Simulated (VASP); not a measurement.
# BN (P6_3mc) in VASP: notebook

Runs on BN. Level: PBE. Tasks: single point.

Program: VASP 6.6.1. These are calculated values, not measurements. Logs are shortened: lines on timing, memory, paths and dates and some standing lists are left out, and cuts for length are marked.

## 1. The cell of the first run

It takes space group P6_3mc (No. 186, hexagonal). The conventional cell has a = 2.612 Å, b = 2.612 Å, c = 4.042 Å, α = 90.00°, β = 90.00°, γ = 120.00°. Within 1.7 Å of B (site symmetry 3m) lie 4 N at 1.28 to 1.68 Å. Within 1.7 Å of N (site symmetry 3m) lie 4 B at 1.28 to 1.68 Å.

## 2. Single point, PBE

INCAR

```
SYSTEM = BN
  ALGO = Normal
  EDIFF = 1E-6
  ENCUT = 600
  GGA = PE
  GGA_COMPAT = .FALSE.
  ISIF = 2
  ISMEAR = 0
  LASPH = .TRUE.
  LCHARG = .FALSE.
  LREAL = .FALSE.
  LWAVE = .FALSE.
  NBANDS = 16
  NELM = 120
  PREC = Accurate
  SIGMA = 0.05
```

KPOINTS

```
k-points
0
G
  12 12 6
  0 0 0
```

POSCAR

```
BN
1.0
    2.6115410997      0.0000000000      0.0000000000
   -1.3057705498      2.2616609353      0.0000000000
    0.0000000000      0.0000000000      4.0424044682
B N
2 2
Direct
    0.6666666667      0.3333333333      0.9998064452
    0.3333333333      0.6666666667      0.4998064452
    0.6666666667      0.3333333333      0.6843714630
    0.3333333333      0.6666666667      0.1843714630
```

Potentials or basis: VASP PAW PBE potentials, release 64 (B, N).

Run with:

```sh
$ cat potpaw_PBE.64/B/POTCAR potpaw_PBE.64/N/POTCAR > POTCAR
$ mpirun -np 1 vasp_std > vasp.out
```

OUTCAR:

```text
SYSTEM = BN
   EDIFF = 1E-6
   ENCUT = 600
   GGA = PE
   ISIF = 2
   ISMEAR = 0
   LASPH = .TRUE.
   LREAL = .FALSE.
   NELM = 120
   PREC = Accurate

 ion  position               nearest neighbor table
   1  0.667  0.333  1.000-   3 1.28   4 1.68   4 1.68   4 1.68
   2  0.333  0.667  0.500-   4 1.28   3 1.68   3 1.68   3 1.68
   3  0.667  0.333  0.684-   1 1.28   2 1.68   2 1.68   2 1.68
   4  0.333  0.667  0.184-   2 1.28   1 1.68   1 1.68   1 1.68

  LATTYP: Found a hexagonal cell.
 ALAT       =     2.6115410997
 C/A-ratio  =     1.5479000000

  Lattice vectors:

 A1 = (   2.6115410997,   0.0000000000,   0.0000000000)
 A2 = (  -1.3057705498,   2.2616609353,   0.0000000000)
 A3 = (   0.0000000000,   0.0000000000,   4.0424044682)

Analysis of symmetry for initial positions (statically):
=====================================================================
 Subroutine PRICEL returns:
 Original cell was already a primitive cell.

 Routine SETGRP: Setting up the symmetry group for a
 hexagonal supercell.

 Subroutine GETGRP returns: Found 12 space group operations
 (whereof  6 operations were pure point group operations)
 out of a pool of 24 trial point group operations.

The static configuration has the point symmetry C_3v.
 The point group associated with its full space group is C_6v.

Analysis of symmetry for dynamics (positions and initial velocities):
=====================================================================
 Subroutine PRICEL returns:
 Original cell was already a primitive cell.

 Routine SETGRP: Setting up the symmetry group for a
 hexagonal supercell.

 Subroutine GETGRP returns: Found 12 space group operations
 (whereof  6 operations were pure point group operations)
 out of a pool of 24 trial point group operations.

The dynamic configuration has the point symmetry C_3v.
 The point group associated with its full space group is C_6v.

 Subroutine INISYM returns: Found 12 space group operations
 (whereof  6 operations are pure point group operations),
 and found     1 'primitive' translations

----------------------------------------------------------------------------------------

                                     Primitive cell

  volume of cell :      23.8761

  direct lattice vectors                    reciprocal lattice vectors
     2.611541100  0.000000000  0.000000000     0.382915666  0.221076463  0.000000000
    -1.305770550  2.261660935  0.000000000     0.000000000  0.442152926  0.000000000
     0.000000000  0.000000000  4.042404468     0.000000000  0.000000000  0.247377522

  length of vectors
     2.611541100  2.611541100  4.042404468     0.442152926  0.442152926  0.247377522

  position of ions in fractional coordinates (direct lattice)
     0.666666667  0.333333333  0.999806445
     0.333333333  0.666666667  0.499806445
     0.666666667  0.333333333  0.684371463
     0.333333333  0.666666667  0.184371463

  ion indices of the primitive-cell ions
   primitive index   ion index
                 1           1
                 2           2
                 3           3
                 4           4

----------------------------------------------------------------------------------------

 KPOINTS: k-points

Automatic generation of k-mesh.
 Grid dimensions read from file:
 generate k-points for:   12   12    6

 Generating k-lattice:

  Cartesian coordinates                     Fractional coordinates (reciprocal lattice)
     0.031909639  0.018423039  0.000000000     0.083333333  0.000000000  0.000000000
     0.000000000  0.036846077  0.000000000     0.000000000  0.083333333  0.000000000
     0.000000000  0.000000000  0.041229587     0.000000000  0.000000000  0.166666667

  Length of vectors
     0.036846077  0.036846077  0.041229587

  Shift w.r.t. Gamma in fractional coordinates (k-lattice)
     0.000000000  0.000000000  0.000000000

 Subroutine IBZKPT returns following result:
 ===========================================

 Found     76 irreducible k-points:

 Following reciprocal coordinates:
            Coordinates               Weight
  0.000000  0.000000  0.000000      1.000000
  0.083333  0.000000  0.000000      6.000000
  0.166667  0.000000  0.000000      6.000000
  0.250000  0.000000  0.000000      6.000000
  0.333333  0.000000  0.000000      6.000000
  0.416667  0.000000  0.000000      6.000000
[... 16 lines left out ...]
  0.250000  0.000000  0.166667     12.000000
  0.333333  0.000000  0.166667     12.000000
 [... further k-points ...]
   k-points           NKPTS =     76   k-points in BZ     NKDIM =     76   number of bands    NBANDS=     16
   number of dos      NEDOS =    301   number of ions     NIONS =      4
   total plane-waves  NPLWV =  18432
   dimension x,y,z NGX =    24 NGY =   24 NGZ =   32
   dimension x,y,z NGXF=    48 NGYF=   48 NGZF=   64
   ions per type =               2   2
   NGX,Y,Z   is equivalent  to a cutoff of  15.28, 15.28, 13.16 a.u.
   NGXF,Y,Z  is equivalent  to a cutoff of  30.56, 30.56, 26.32 a.u.
 SYSTEM =  BN
   PREC   = accura    normal or accurate (medium, high low for compatibility)
   ISTART =      0    job   : 0-new  1-cont  2-samecut
   ICHARG =      2    charge: 1-file 2-atom 10-const
   ISPIN  =      1    spin polarized calculation?
   LNONCOLLINEAR =      F non collinear calculations
   LSORBIT =      F    spin-orbit coupling
   LASPH  =      T    aspherical Exc in radial PAW
   ENCUT  =  600.0 eV  44.10 Ry    6.64 a.u.   5.22  5.22  8.07*2*pi/ulx,y,z
   NELM   =    120;   NELMIN=  2; NELMDL= -5     # of ELM steps
   EDIFF  = 0.1E-05   stopping-criterion for ELM
   LREAL  =      F    real-space projection
   EDIFFG = 0.1E-04   stopping-criterion for IOM
   NSW    =      0    number of steps for IOM
   IBRION =     -1    ionic relax: 0-MD 1-quasi-New 2-CG
   NFREE  =      0    steps in history (QN), initial steepest desc. (CG)
   ISIF   =      2    stress and relaxation
   ISYM   =      2    0-nonsym 1-usesym 2-fastsym
   POTIM  = 0.5000    time-step for ionic-motion
   TEBEG  =    0.0;   TEEND  =   0.0 temperature during run
   PSTRESS=    0.0 pullay stress
   NELECT =      16.0000    total number of electrons
   NUPDOWN=      -1.0000    fix difference up-down
   EMIN   =  10.00;   EMAX   =-10.00  energy-range for DOS
   EFERMI =   0.00;   METHOD = LEGACY
   ISMEAR =     0;   SIGMA  =   0.05  broadening in eV -4-tet -1-fermi 0-gaus
   EFERMI_NEDOS =   21; number of points for ismear=-14 and -15
   IALGO  =     38    algorithm
   IMIX   =      4    mixing-type and parameters
     AMIX     =   0.40;   BMIX     =  1.00
     AMIX_MAG =   1.60;   BMIX_MAG =  1.00
  volume/ion in A,a.u.               =       5.97        40.28
  Fermi-wavevector in a.u.,A,eV,Ry     =   1.432606  2.707233 27.924055  2.052360
  Thomas-Fermi vector in A             =   2.552215
   LORBIT       =      0    0 simple, 1 ext, 2 COOP (PROOUT), +10 PAW based schemes
   GGA     = PE    functional components
   LHFCALC =     F    Hartree Fock is set to
   AEXX    =    0.0000 exact exchange contribution
   IVDW    =     0    specifies the selected vdW correction
   LEPSILON=     F    determine dielectric tensor
   LRPA    =     F    only Hartree local field effects (RPA)
 non-spin polarized calculation
 Gauss-broadening in eV      SIGMA  =   0.05
  energy-cutoff  :      600.00
  volume of cell :       23.88
 maximum number of plane-waves:       808
 NGX is ok and might be reduce to    24

 number of electron      16.0000001 magnetization

 Free energy of the ion-electron system (eV)
  ---------------------------------------------------
  ext. energy  EPLUGINS =         0.00000000
  ---------------------------------------------------
  free energy    TOTEN  =       -32.19071500 eV

  energy without entropy =      -32.19071500  energy(sigma->0) =      -32.19071500

 E-fermi :   8.3497     XC(G=0): -12.7189

 val. band max:        8.0221929860   @ k =   0.0000   0.0000   0.0000
 cond. band min:      10.1283489073   @ k =   0.3333   0.3333   0.0000
 fundamental gap:      2.1061559213
 Fermi energy:         8.3497060379

 k-point     1 :       0.0000    0.0000    0.0000
  band No.  band energies     occupation
      1     -13.0392      2.00000
      2      -8.9194      2.00000
      3      -3.5578      2.00000
      4       4.3424      2.00000
      5       4.8516      2.00000
      6       4.8516      2.00000
[... 8 lines left out ...]
     15      21.8266      0.00000
     16      22.9631      0.00000

 k-point     2 :       0.0833    0.0000    0.0000
  band No.  band energies     occupation
      1     -12.8986      2.00000
      2      -8.8207      2.00000
      3      -3.4281      2.00000
      4       4.0690      2.00000
      5       4.2915      2.00000
      6       4.5979      2.00000
[... 8 lines left out ...]
     15      22.1224      0.00000
     16      22.7389      0.00000

 k-point     3 :       0.1667    0.0000    0.0000
  band No.  band energies     occupation
      1     -12.4827      2.00000
      2      -8.5446      2.00000
      3      -3.0440      2.00000
      4       2.6082      2.00000
      5       3.6726      2.00000
      6       4.0045      2.00000
[... 8 lines left out ...]
     15      22.4486      0.00000
     16      22.9253      0.00000

 k-point     4 :       0.2500    0.0000    0.0000
  band No.  band energies     occupation
      1     -11.8113      2.00000
      2      -8.1631      2.00000
      3      -2.4281      2.00000
      4       0.8176      2.00000
      5       2.8175      2.00000
      6       3.3412      2.00000
[... 8 lines left out ...]
     15      22.7744      0.00000
     16      23.5918      0.00000
[... 324 lines left out ...]
 k-point    22 :       0.1667    0.0000    0.1667
  band No.  band energies     occupation
      1     -12.3175      2.00000
      2      -9.0428      2.00000
      3      -2.3699      2.00000
      4       2.7229      2.00000
      5       3.3717      2.00000
      6       4.1818      2.00000
[... 8 lines left out ...]
     15      22.2594      0.00000
     16      22.9777      0.00000

 k-point    23 :       0.2500    0.0000    0.1667
  band No.  band energies     occupation
      1     -11.6520      2.00000
      2      -8.5938      2.00000
      3      -1.9337      2.00000
      4       1.0670      2.00000
      5       2.4460      2.00000
      6       3.5289      2.00000
[... 8 lines left out ...]
     15      22.5343      0.00000
     16      23.5736      0.00000

 k-point    24 :       0.3333    0.0000    0.1667
  band No.  band energies     occupation
      1     -10.7836      2.00000
      2      -8.1539      2.00000
      3      -1.7740      2.00000
      4      -0.0467      2.00000
      5       1.3311      2.00000
      6       2.9764      2.00000
[... 8 lines left out ...]
     15      23.1795      0.00000
     16      24.6287      0.00000

 [... further k-points ...]
[... 5 lines left out ...]
  --------------------------------------------------------------------------------------
  -------------------------------------------------------------------------------------
  Total       -1.7973473     -1.7973473     21.6207552     -0.0000000     -0.0000000      0.0000000
  in kB     -120.6086511   -120.6086511   1450.8326286     -0.0000000     -0.0000000      0.0000000
  external PRESSURE =     403.2051088 kB  Pullay stress =       0.0000000 kB

 VOLUME and BASIS-vectors are now :
 -----------------------------------------------------------------------------
  energy-cutoff  :      600.00
  volume of cell :       23.88
      direct lattice vectors                 reciprocal lattice vectors
     2.611541100  0.000000000  0.000000000     0.382915666  0.221076463  0.000000000
    -1.305770550  2.261660935  0.000000000     0.000000000  0.442152926  0.000000000
     0.000000000  0.000000000  4.042404468     0.000000000  0.000000000  0.247377522

 POSITION                                       TOTAL-FORCE (eV/Angst)
 -----------------------------------------------------------------------------------
      1.30577      0.75389      4.04162         0.000000     -0.000000     11.458131
     -0.00000      1.50777      2.02042        -0.000000      0.000000     11.458131
      1.30577      0.75389      2.76651        -0.000000      0.000000    -11.458131
     -0.00000      1.50777      0.74530         0.000000      0.000000    -11.458131
 -----------------------------------------------------------------------------------
    total drift:                                0.000000      0.000000      0.000749

  FREE ENERGIE OF THE ION-ELECTRON SYSTEM (eV)
  ---------------------------------------------------
  free  energy   TOTEN  =       -32.1907149959 eV

  energy  without entropy=      -32.1907149959  energy(sigma->0) =      -32.19071500
```

Run time: 31 s. Hardware: 1 thread of Intel Xeon 8481C, shared host; peak memory 0.16 GiB.

What came out:

```
Free energy            : -32.1907 eV
Pressure               : 40.3 GPa
Largest force          : 11.458 eV/Å
Band gap on the k mesh : 2.11 eV (least direct gap 5.64 eV)
```

Forces on the atoms (eV/Å):
```
B     0.000   0.000  11.458
B     0.000   0.000  11.458
N     0.000   0.000 -11.458
N     0.000   0.000 -11.458
```

Stress tensor (GPa, compression positive):
```
-12.06   0.00   0.00
  0.00 -12.06   0.00
  0.00   0.00 145.08
```

Caveat: the stress differs along the axes, from -12 to 145 GPa; forces of over 1 eV/Å act on the atoms, so gaps and moduli don't describe the material at rest. A k mesh can miss the band edges.

## 3. Single point, PBE

INCAR

```
SYSTEM = BN
ALGO = Normal ; EDIFF = 1E-6
ENCUT = 600 ; GGA = PE
GGA_COMPAT = .FALSE. ; ISIF = 2
ISMEAR = 0 ; LASPH = .TRUE.
LCHARG = .FALSE. ; LREAL = .FALSE.
LWAVE = .FALSE. ; NBANDS = 16
NELM = 120 ; PREC = Accurate
SIGMA = 0.05
```

KPOINTS is that of step 2.

POSCAR

```
BN
1.0
    2.5968607757      0.0000000000      0.0000000000
   -1.2984303878      2.2489474018      0.0000000000
    0.0000000000      0.0000000000      4.0882379192
B N
2 2
Direct
    0.6666666667      0.3333333333      0.9998064452
    0.3333333333      0.6666666667      0.4998064452
    0.6666666667      0.3333333333      0.6843714630
    0.3333333333      0.6666666667      0.1843714630
```

Potentials or basis: VASP PAW PBE potentials, release 64 (B, N).

Run with:

```sh
$ cat potpaw_PBE.64/B/POTCAR potpaw_PBE.64/N/POTCAR > POTCAR
$ mpirun -np 1 vasp_std > vasp.out
```

Run time: 33 s. Hardware: 1 thread of Intel Xeon (Emerald Rapids), shared host; peak memory 0.16 GiB.

It converged, with:

```yaml
Free_energy: -32.4311 eV
Pressure: 35.2 GPa
Largest_force: 10.755 eV/Å
Band_gap_on_the_k_mesh: 1.95 eV (least direct gap 5.64 eV)
```

Forces on the atoms (eV/Å):
```
B     0.000   0.000  10.755
B     0.000   0.000  10.755
N     0.000   0.000 -10.755
N     0.000   0.000 -10.755
```

Stress tensor (GPa, compression positive):
```
 -7.77   0.00   0.00
  0.00  -7.77   0.00
  0.00   0.00 121.28
```

Levels at points of the mesh, in eV from the valence-band top:
```tsv
k point	band 5	band 6	band 7	band 8	band 9	band 10	band 11	band 12
(0.00, 0.00, 0.00)	-3.06	-3.06	0.00	0.00	6.77	6.77	8.17	8.63
(0.50, 0.00, 0.00)	-7.65	-6.36	-5.65	-1.13	5.19	5.67	6.37	9.74
(0.00, 0.00, 0.50)	-1.79	-1.79	-1.79	-1.79	8.32	8.32	9.06	9.06
(0.50, 0.00, 0.50)	-5.12	-5.12	-3.98	-3.98	5.38	5.38	10.29	10.29
```

Caveat: the stress differs along the axes, from -8 to 121 GPa; forces of over 1 eV/Å act on the atoms, so gaps and moduli don't describe the material at rest.
